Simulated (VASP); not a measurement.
# Ho2O (P4/mmm) in VASP: further runs

Ho2O is run at these levels: PBE; tasks: single point.

Everything below comes from runs of VASP 6.6.1. Logs are shortened: lines on timing, memory, paths and dates and some standing lists are left out, and cuts for length are marked.

### Step 1. The cell of the first run

Symmetry: P4/mmm, No. 123, tetragonal system. Conventional cell: a = 6.008 Å, b = 6.008 Å, c = 8.328 Å, α = 90.00°, β = 90.00°, γ = 90.00°. Ho (site symmetry 4/mmm) has 2 O at 2.06 Å within 2.7 Å. Ho (site symmetry mmm) has 2 Ho at 3.00 Å and 4 O at 3.67 Å within 4.0 Å. Within 2.8 Å of Ho (site symmetry 4/mmm) lie 2 O at 2.10 Å. Within 2.7 Å of O (site symmetry 4mm) lie 2 Ho at 2.06 to 2.10 Å.

The cell was generated, and may not be a known phase.

### Step 2. Single point, PBE

The input, INCAR:

```
SYSTEM = Ho2O
ALGO = Normal ; EDIFF = 1E-6
ENCUT = 600 ; GGA = PE
GGA_COMPAT = .False. ; ISIF = 2
ISMEAR = 0 ; LASPH = .True.
LCHARG = .False. ; LMAXMIX = 6
LREAL = .False. ; LWAVE = .False.
NBANDS = 33 ; NELM = 200
PREC = Accurate ; SIGMA = 0.2
```

The input, KPOINTS:

```
k-points
0
Gamma
  4 4 2
  0 0 0
```

The input, POSCAR:

```
Ho2O
1.0
    6.0080931570      0.0000000000      0.0000000000
    0.0000000000      6.0080931570      0.0000000000
    0.0000000000      0.0000000000      8.3280281618
Ho O
4 2
Direct
    0.5000000000      0.5000000000      0.0000000000
    0.0000000000      0.5000000000      0.5000000000
    0.5000000000      0.0000000000      0.5000000000
    0.5000000000      0.5000000000      0.5000000000
    0.5000000000      0.5000000000      0.7523326797
    0.5000000000      0.5000000000      0.2476673203
```

Potentials or basis: VASP PAW PBE potentials, release 64 (Ho_3, O), 4f in core.

Started as:

```console
> cat potpaw_PBE.64/Ho_3/POTCAR potpaw_PBE.64/O/POTCAR > POTCAR
> mpirun -np 1 vasp_std > vasp.out
```

OUTCAR:

```text
SYSTEM = Ho2O
   EDIFF = 1E-6
   ENCUT = 600
   GGA = PE
   ISIF = 2
   ISMEAR = 0
   LASPH = .True.
   LREAL = .False.
   NELM = 200
   PREC = Accurate

 ion  position               nearest neighbor table
   1  0.500  0.500  0.000-   5 2.06   6 2.06
   2  0.000  0.500  0.500-   4 3.00   4 3.00
   3  0.500  0.000  0.500-   4 3.00   4 3.00
   4  0.500  0.500  0.500-   5 2.10   6 2.10   2 3.00   3 3.00   3 3.00   2 3.00
   5  0.500  0.500  0.752-   1 2.06   4 2.10
   6  0.500  0.500  0.248-   1 2.06   4 2.10

  LATTYP: Found a simple tetragonal cell.
 ALAT       =     6.0080931570
 C/A-ratio  =     1.3861349923

  Lattice vectors:

 A1 = (   6.0080931570,   0.0000000000,   0.0000000000)
 A2 = (   0.0000000000,   6.0080931570,   0.0000000000)
 A3 = (   0.0000000000,   0.0000000000,   8.3280281618)

Analysis of symmetry for initial positions (statically):
=====================================================================
 Subroutine PRICEL returns:
 Original cell was already a primitive cell.

 Routine SETGRP: Setting up the symmetry group for a
 simple tetragonal supercell.

 Subroutine GETGRP returns: Found 16 space group operations
 (whereof 16 operations were pure point group operations)
 out of a pool of 16 trial point group operations.

The static configuration has the point symmetry D_4h.

Analysis of symmetry for dynamics (positions and initial velocities):
=====================================================================
 Subroutine PRICEL returns:
 Original cell was already a primitive cell.

 Routine SETGRP: Setting up the symmetry group for a
 simple tetragonal supercell.

 Subroutine GETGRP returns: Found 16 space group operations
 (whereof 16 operations were pure point group operations)
 out of a pool of 16 trial point group operations.

The dynamic configuration has the point symmetry D_4h.

 Subroutine INISYM returns: Found 16 space group operations
 (whereof 16 operations are pure point group operations),
 and found     1 'primitive' translations

----------------------------------------------------------------------------------------

                                     Primitive cell

  volume of cell :     300.6184

  direct lattice vectors                    reciprocal lattice vectors
     6.008093157  0.000000000  0.000000000     0.166442160  0.000000000  0.000000000
     0.000000000  6.008093157  0.000000000     0.000000000  0.166442160  0.000000000
     0.000000000  0.000000000  8.328028162     0.000000000  0.000000000  0.120076443

  length of vectors
     6.008093157  6.008093157  8.328028162     0.166442160  0.166442160  0.120076443

  position of ions in fractional coordinates (direct lattice)
     0.500000000  0.500000000  0.000000000
     0.000000000  0.500000000  0.500000000
     0.500000000  0.000000000  0.500000000
     0.500000000  0.500000000  0.500000000
     0.500000000  0.500000000  0.752332680
     0.500000000  0.500000000  0.247667320

  ion indices of the primitive-cell ions
   primitive index   ion index
                 1           1
                 2           2
                 3           3
                 4           4
                 5           5
                 6           6

----------------------------------------------------------------------------------------

 KPOINTS: k-points

Automatic generation of k-mesh.
 Grid dimensions read from file:
 generate k-points for:    4    4    2

 Generating k-lattice:

  Cartesian coordinates                     Fractional coordinates (reciprocal lattice)
     0.041610540  0.000000000  0.000000000     0.250000000  0.000000000  0.000000000
     0.000000000  0.041610540  0.000000000     0.000000000  0.250000000  0.000000000
     0.000000000  0.000000000  0.060038222     0.000000000  0.000000000  0.500000000

  Length of vectors
     0.041610540  0.041610540  0.060038222

  Shift w.r.t. Gamma in fractional coordinates (k-lattice)
     0.000000000  0.000000000  0.000000000

 Subroutine IBZKPT returns following result:
 ===========================================

 Found     12 irreducible k-points:

 Following reciprocal coordinates:
            Coordinates               Weight
  0.000000  0.000000  0.000000      1.000000
  0.250000  0.000000  0.000000      4.000000
  0.500000  0.000000  0.000000      2.000000
  0.250000  0.250000  0.000000      4.000000
  0.500000  0.250000  0.000000      4.000000
  0.500000  0.500000  0.000000      1.000000
  0.000000  0.000000  0.500000      1.000000
  0.250000  0.000000  0.500000      4.000000
  0.500000  0.000000  0.500000      2.000000
  0.250000  0.250000  0.500000      4.000000
  0.500000  0.250000  0.500000      4.000000
  0.500000  0.500000  0.500000      1.000000
   k-points           NKPTS =     12   k-points in BZ     NKDIM =     12   number of bands    NBANDS=     33
   number of dos      NEDOS =    301   number of ions     NIONS =      6
   total plane-waves  NPLWV = 161280
   dimension x,y,z NGX =    48 NGY =   48 NGZ =   70
   dimension x,y,z NGXF=    96 NGYF=   96 NGZF=  140
   ions per type =               4   2
   NGX,Y,Z   is equivalent  to a cutoff of  13.28, 13.28, 13.97 a.u.
   NGXF,Y,Z  is equivalent  to a cutoff of  26.56, 26.56, 27.95 a.u.
 SYSTEM =  Ho2O
   PREC   = accura    normal or accurate (medium, high low for compatibility)
   ISTART =      0    job   : 0-new  1-cont  2-samecut
   ICHARG =      2    charge: 1-file 2-atom 10-const
   ISPIN  =      1    spin polarized calculation?
   LNONCOLLINEAR =      F non collinear calculations
   LSORBIT =      F    spin-orbit coupling
   LASPH  =      T    aspherical Exc in radial PAW
   ENCUT  =  600.0 eV  44.10 Ry    6.64 a.u.  12.00 12.00 16.63*2*pi/ulx,y,z
   NELM   =    200;   NELMIN=  2; NELMDL= -5     # of ELM steps
   EDIFF  = 0.1E-05   stopping-criterion for ELM
   LREAL  =      F    real-space projection
   EDIFFG = 0.1E-04   stopping-criterion for IOM
   NSW    =      0    number of steps for IOM
   IBRION =     -1    ionic relax: 0-MD 1-quasi-New 2-CG
   NFREE  =      0    steps in history (QN), initial steepest desc. (CG)
   ISIF   =      2    stress and relaxation
   ISYM   =      2    0-nonsym 1-usesym 2-fastsym
   POTIM  = 0.5000    time-step for ionic-motion
   TEBEG  =    0.0;   TEEND  =   0.0 temperature during run
   PSTRESS=    0.0 pullay stress
   NELECT =      48.0000    total number of electrons
   NUPDOWN=      -1.0000    fix difference up-down
   EMIN   =  10.00;   EMAX   =-10.00  energy-range for DOS
   EFERMI =   0.00;   METHOD = LEGACY
   ISMEAR =     0;   SIGMA  =   0.20  broadening in eV -4-tet -1-fermi 0-gaus
   EFERMI_NEDOS =   21; number of points for ismear=-14 and -15
   IALGO  =     38    algorithm
   IMIX   =      4    mixing-type and parameters
     AMIX     =   0.40;   BMIX     =  1.00
     AMIX_MAG =   1.60;   BMIX_MAG =  1.00
  volume/ion in A,a.u.               =      50.10       338.11
  Fermi-wavevector in a.u.,A,eV,Ry     =   0.888144  1.678349 10.732274  0.788800
  Thomas-Fermi vector in A             =   2.009535
   LORBIT       =      0    0 simple, 1 ext, 2 COOP (PROOUT), +10 PAW based schemes
   GGA     = PE    functional components
   LHFCALC =     F    Hartree Fock is set to
   AEXX    =    0.0000 exact exchange contribution
   IVDW    =     0    specifies the selected vdW correction
   LEPSILON=     F    determine dielectric tensor
   LRPA    =     F    only Hartree local field effects (RPA)
 non-spin polarized calculation
 Gauss-broadening in eV      SIGMA  =   0.20
  energy-cutoff  :      600.00
  volume of cell :      300.62
 maximum number of plane-waves:     10080
 NGX is ok and might be reduce to    48

 number of electron      48.0000005 magnetization

 Free energy of the ion-electron system (eV)
  ---------------------------------------------------
  ext. energy  EPLUGINS =         0.00000000
  ---------------------------------------------------
  free energy    TOTEN  =       -29.80851109 eV

  energy without entropy =      -29.71884067  energy(sigma->0) =      -29.76367588

 E-fermi :  -0.0958     XC(G=0):  -6.4855

 val. band max:       -0.1085310218   @ k =   0.2500   0.2500   0.5000
 cond. band min:      -0.0318511150   @ k =   0.2500   0.0000   0.5000
 fundamental gap:      0.0766799068
 Fermi energy:        -0.0957630368

 k-point     1 :       0.0000    0.0000    0.0000
  band No.  band energies     occupation
      1     -26.1073      2.00000
      2     -26.0966      2.00000
      3     -25.7978      2.00000
      4     -25.7978      2.00000
      5     -25.6447      2.00000
      6     -25.6447      2.00000
[... 25 lines left out ...]
     32       1.5958      0.00000
     33       1.8456      0.00000

 k-point     2 :       0.2500    0.0000    0.0000
  band No.  band energies     occupation
      1     -26.1053      2.00000
      2     -26.0977      2.00000
      3     -25.7937      2.00000
      4     -25.7356      2.00000
      5     -25.6482      2.00000
      6     -25.6457      2.00000
[... 25 lines left out ...]
     32       1.4392      0.00000
     33       1.5276      0.00000

 k-point     3 :       0.5000    0.0000    0.0000
  band No.  band energies     occupation
      1     -26.1019      2.00000
      2     -26.1002      2.00000
      3     -25.7894      2.00000
      4     -25.6621      2.00000
      5     -25.6542      2.00000
      6     -25.6519      2.00000
[... 25 lines left out ...]
     32       1.2377      0.00000
     33       1.4317      0.00000

 k-point     4 :       0.2500    0.2500    0.0000
  band No.  band energies     occupation
      1     -26.1037      2.00000
      2     -26.0984      2.00000
      3     -25.7413      2.00000
      4     -25.7223      2.00000
      5     -25.6601      2.00000
      6     -25.6373      2.00000
[... 241 lines left out ...]
     32       1.1949      0.00000
     33       1.9465      0.00000

 k-point    11 :       0.5000    0.2500    0.5000
  band No.  band energies     occupation
      1     -26.1010      2.00000
      2     -26.1002      2.00000
      3     -25.7304      2.00000
      4     -25.6689      2.00000
      5     -25.6594      2.00000
      6     -25.6363      2.00000
[... 25 lines left out ...]
     32       1.4647      0.00000
     33       1.5255      0.00000

 k-point    12 :       0.5000    0.5000    0.5000
  band No.  band energies     occupation
      1     -26.1002      2.00000
      2     -26.1002      2.00000
      3     -25.6817      2.00000
      4     -25.6752      2.00000
      5     -25.6424      2.00000
      6     -25.6291      2.00000
[... 25 lines left out ...]
     32       1.6894      0.00000
     33       1.7006      0.00000

------------------------ aborting loop because EDIFF is reached ----------------------------------------

  FORCE on cell =-STRESS in cart. coord.  units (eV):
  Direction    XX          YY          ZZ          XY          YZ          ZX
  --------------------------------------------------------------------------------------
  -------------------------------------------------------------------------------------
  Total        0.3192906      0.3192906      1.7541930      0.0000000     -0.0000000      0.0000000
  in kB        1.7016931      1.7016931      9.3491570      0.0000000     -0.0000000      0.0000000
  external PRESSURE =       4.2508477 kB  Pullay stress =       0.0000000 kB

 VOLUME and BASIS-vectors are now :
 -----------------------------------------------------------------------------
  energy-cutoff  :      600.00
  volume of cell :      300.62
      direct lattice vectors                 reciprocal lattice vectors
     6.008093157  0.000000000  0.000000000     0.166442160  0.000000000  0.000000000
     0.000000000  6.008093157  0.000000000     0.000000000  0.166442160  0.000000000
     0.000000000  0.000000000  8.328028162     0.000000000  0.000000000  0.120076443

 POSITION                                       TOTAL-FORCE (eV/Angst)
 -----------------------------------------------------------------------------------
      3.00405      3.00405      0.00000         0.000000     -0.000000     -0.000000
      0.00000      3.00405      4.16401         0.000000     -0.000000     -0.000000
      3.00405      0.00000      4.16401         0.000000     -0.000000     -0.000000
      3.00405      3.00405      4.16401         0.000000     -0.000000     -0.000000
      3.00405      3.00405      6.26545        -0.000000     -0.000000     -0.004919
      3.00405      3.00405      2.06258         0.000000      0.000000      0.004919
 -----------------------------------------------------------------------------------
    total drift:                                0.000000     -0.000000     -0.000000

  FREE ENERGIE OF THE ION-ELECTRON SYSTEM (eV)
  ---------------------------------------------------
  free  energy   TOTEN  =       -29.8085110877 eV

  energy  without entropy=      -29.7188406689  energy(sigma->0) =      -29.76367588
```

It took 4.6 min on 1 thread of Intel Xeon Platinum 8259CL at 2.50GHz (Skylake/Cascade Lake), shared host; peak memory 0.46 GiB.

Results:

| Item | Value |
| --- | --- |
| Free energy | -29.8085 eV |
| Pressure | 0.4 GPa |
| Largest force | 0.005 eV/Å |
| Band gap on the k mesh | zero (bands 24 and 25 overlap by 0.59 eV) |

Forces on the atoms (eV/Å):
```
Ho   0.000  0.000  0.000
Ho   0.000  0.000  0.000
Ho   0.000  0.000  0.000
Ho   0.000  0.000  0.000
O    0.000  0.000 -0.005
O    0.000  0.000  0.005
```

Stress tensor (GPa, compression positive):
```
0.17 0.00 0.00
0.00 0.17 0.00
0.00 0.00 0.93
```

Caveat: the k points lie up to 0.38 Å⁻¹ apart, too coarse for converged energies and pressures of a metal; spin-orbit coupling is left out, which moves the levels of the heavy elements; the 4f electrons are frozen in the core, so they carry no moment and show no levels; the run has no spin polarisation. With open d or f shells a metallic result of PBE can be an artefact of self-interaction; +U or a hybrid may open a gap.

### Step 3. Single point, PBE

This run uses another cell than the first one: it holds 3 atoms, not 6.

The input, INCAR:

```
ALGO = Normal ; EDIFF = 1E-6
ENCUT = 600 ; GGA = PE
GGA_COMPAT = F ; ISIF = 2
ISMEAR = 0 ; LASPH = T
LCHARG = F ; LMAXMIX = 6
LREAL = F ; LWAVE = F
NBANDS = 19 ; NELM = 200
PREC = Accurate ; SIGMA = 0.2
```

The input, KPOINTS:

```
k-points
0
Gamma
  5 5 5
```

The input, POSCAR:

```
Ho2O
1.0
    4.2650563113      0.0000000000      0.0000000000
    0.0000000000      4.2650563113      0.0000000000
    0.0000000000      0.0000000000      2.9887043249
Ho O
2 1
Direct
    0.5000000000      0.0000000000      0.5000000000
    0.0000000000      0.5000000000      0.5000000000
    0.0000000000      0.0000000000      0.0000000000
```

Potentials or basis: VASP PAW PBE potentials, release 64 (Ho_3, O), 4f in core.

Started as:

```console
> cat potpaw_PBE.64/Ho_3/POTCAR potpaw_PBE.64/O/POTCAR > POTCAR
> mpirun -np 1 vasp_std > vasp.out
```

Run time: 34 s. Hardware: 1 thread of Intel Xeon 8259CL, shared host; peak memory 0.19 GiB.

Results (log left out):

```
Free energy            : -17.1346 eV
Pressure               : 0.4 GPa
Band gap on the k mesh : zero (bands 12 and 13 overlap by 2.09 eV)
```

Levels at points of the mesh, in eV from the Fermi level:
```tsv
k point	band 10	band 11	band 12	band 13	band 14	band 15
(0.00, 0.00, 0.00)	-4.43	-3.99	-1.52	-1.45	-0.45	0.56
```

Caveat: the k points lie up to 0.42 Å⁻¹ apart, too coarse for converged energies and pressures of a metal; spin-orbit coupling is left out, which moves the levels of the heavy elements; the 4f electrons are frozen in the core, so they carry no moment and show no levels; the run has no spin polarisation.

### Step 4. Single point, PBE

This run uses another cell than the first one: it holds 3 atoms, not 6.

The input, INCAR:

```
SYSTEM = Ho2O
ALGO     = Normal         ! electronic algorithm
EDIFF    = 1E-6           ! SCF threshold, eV
ENCUT    = 600            ! plane-wave cutoff, eV
GGA      = PE             ! functional
GGA_COMPAT= .False.      
ISIF     = 2              ! what is computed and relaxed
ISMEAR   = 0              ! smearing method
LASPH    = .True.         ! aspherical terms in the spheres
LCHARG   = .True.         ! write CHGCAR
LELF     = .True.         ! ELF
LMAXMIX  = 6              ! l up to which the mixer works
LREAL    = .False.        ! projectors in reciprocal space
LVHAR    = .True.       
LWAVE    = .False.        ! write WAVECAR
NBANDS   = 19             ! bands
NELM     = 200            ! most SCF steps
PREC     = Accurate       ! precision mode
SIGMA    = 0.2            ! smearing width, eV
```

The input, KPOINTS:

```
k-points
0
Gamma
  4 4 6
  0 0 0
```

The input, POSCAR:

```
Ho2O
1.0
    4.2241816559      0.0000000000      0.0000000000
    0.0000000000      4.2241816559      0.0000000000
    0.0000000000      0.0000000000      3.0076499743
Ho O
2 1
Direct
    0.0000000000      0.5000000000      0.0000000000
    0.5000000000      0.0000000000      0.0000000000
    0.5000000000      0.5000000000      0.5000000000
```

Started as:

```console
> cat potpaw_PBE.64/Ho_3/POTCAR potpaw_PBE.64/O/POTCAR > POTCAR
> mpirun -np 1 vasp_std > vasp.out
```

It took 39 s on 1 thread of Intel Xeon 8259CL, shared host; peak memory 0.2 GiB.

The run converged. Its results:

```
Free energy            : -17.0923 eV
Pressure               : 1.0 GPa
Band gap on the k mesh : zero (bands 12 and 13 overlap by 2.18 eV)
```

Stress tensor (GPa, compression positive):
```
1.01 0.00 0.00
0.00 1.01 0.00
0.00 0.00 0.88
```

Levels at points of the mesh, in eV from the Fermi level:
```
           k point  band 9  band 10  band 11  band 12  band 13  band 14  band 15  band 16
(0.00, 0.00, 0.00)   -4.98    -4.50    -4.17    -1.60    -1.55    -0.36     0.44     3.69
(0.50, 0.00, 0.00)   -5.14    -4.54    -1.89    -1.35     0.19     1.19     2.10     2.62
(0.50, 0.50, 0.00)   -6.76    -4.92    -0.49    -0.49     0.28     0.28     0.36     3.11
(0.00, 0.00, 0.50)   -6.47    -6.47    -1.87    -0.49     0.97     0.97     1.86     3.86
(0.50, 0.00, 0.50)   -6.25    -5.24    -0.65     0.17     0.70     1.59     2.59     2.67
(0.50, 0.50, 0.50)   -4.93    -4.93    -3.21    -0.35    -0.35     0.78     3.57     3.84
```

Caveat: the k points lie up to 0.37 Å⁻¹ apart, too coarse for converged energies and pressures of a metal; spin-orbit coupling is left out, which moves the levels of the heavy elements; the 4f electrons are frozen in the core, so they carry no moment and show no levels; the run has no spin polarisation.

### Step 5. The runs side by side

```tsv
cell	k mesh	gap on the mesh (eV)	pressure (GPa)
a = 6.008, b = 6.008, c = 8.328 Å, 6 atoms, atomic positions A	4 × 4 × 2	none	0.4
a = 4.265, b = 4.265, c = 2.989 Å, 3 atoms, atomic positions B	5 × 5 × 5	none	0.4
a = 4.224, b = 4.224, c = 3.008 Å, 3 atoms, atomic positions B	4 × 4 × 6	none	1.0
```

Alike in all rows: task single point; level PBE; potentials or basis VASP PAW PBE potentials, release 64 (Ho_3, O), 4f in core; no spin polarisation; cutoff (eV) 600; smearing gaussian 0.2 eV.

Caveats: all runs use coarse meshes; spin-orbit coupling is left out, which moves the levels of the heavy elements; the 4f electrons are frozen in the core, so they carry no moment and show no levels; the run has no spin polarisation.

Absolute energies hang on the potentials; compare differences alone.

The gap in the log of VASP goes by the Fermi energy; the results here count the filled bands.